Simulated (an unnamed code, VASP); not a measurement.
Cs2VIrC6N6 in VASP and in the unnamed code

```xyz
16
Lattice="0.0000 5.2293 5.2293 5.2293 0.0000 5.2293 5.2293 5.2293 0.0000" Properties=species:S:1:pos:R:3 pbc="T T T"
Cs    2.6146    2.6146    2.6146
Cs    7.8439    7.8439    7.8439
V     0.0000    0.0000    0.0000
Ir    5.2293    5.2293    5.2293
C     2.0538    5.2293    5.2293
C     5.2293    2.0538    5.2293
C     5.2293    5.2293    2.0538
C     8.4048    5.2293    5.2293
C     5.2293    8.4048    5.2293
C     5.2293    5.2293    8.4048
N     3.2401    5.2293    5.2293
N     5.2293    3.2401    5.2293
N     5.2293    5.2293    3.2401
N     7.2185    5.2293    5.2293
N     5.2293    7.2185    5.2293
N     5.2293    5.2293    7.2185
```

Alike in both runs: functional PBE; k mesh 4 × 4 × 4; occupations gaussian, width 0.1 eV; collinear spin.

The unnamed code relaxed the structure, and its values are those at the end. VASP's run is a single point on that final structure, the one shown.

```csv
,VASP,unnamed code
version,VASP 6.6.1,unnamed code
potentials or method,"VASP PAW PBE potentials, release 64 (Cs_sv, V_sv, Ir, C, N)","scalar-relativistic, plane waves, PAW"
plane-wave cutoff (eV),520,420
valence electrons in the cell,94,102
```

|  | VASP | unnamed code | unnamed code less VASP |
| --- | --- | --- | --- |
| gap on the k mesh at the Fermi level (eV) | none | none | - |
| pressure (GPa) | 0.9 | 0.4 | -0.59 |
| rms of the force components (eV/Å) | 0.107 | 0.012 | -0.0949 |
| net moment per atom (μB) | 0.12 | 0.12 | 0.000 |
| size of the moment on the site where the two differ most (μB) | 1.28 | 1.00 | -0.280 |

Site moments also hang on the region over which each program counts them. A gap of «none» marks a metal or a gap that the smearing closes. The functional is the same, so the differences come from potentials, cutoffs and numerics. VASP's potentials hold 94 valence electrons a cell and the unnamed code's 102, so a difference there can come from the potentials and not from the codes.

Neither program's run includes spin-orbit coupling. Noted on VASP's run: the standard files for N, O and F lose accuracy on very short bonds.

Run times:

|  | VASP | unnamed code |
| --- | --- | --- |
| wall time | not given | 118 s |
| run on | 1 core | 1 thread |
| processor | Intel Xeon 6975P-C (Granite Rapids) | Intel Xeon Platinum 8259CL (Skylake/Cascade Lake) |
| launch command | `mpirun -np 1 vasp_std > vasp.out` | `dft run input.yaml --threads 1 --pin off --max-ram 2560MiB --backend cpu --events-out ev --progress --plain --runs-dir out` |

Each run was timed once on a host shared with other jobs, which can slow it. The unnamed code's time covers its whole relaxation, of 5 steps. The unnamed code was a development build. These times show the scale of the cost.
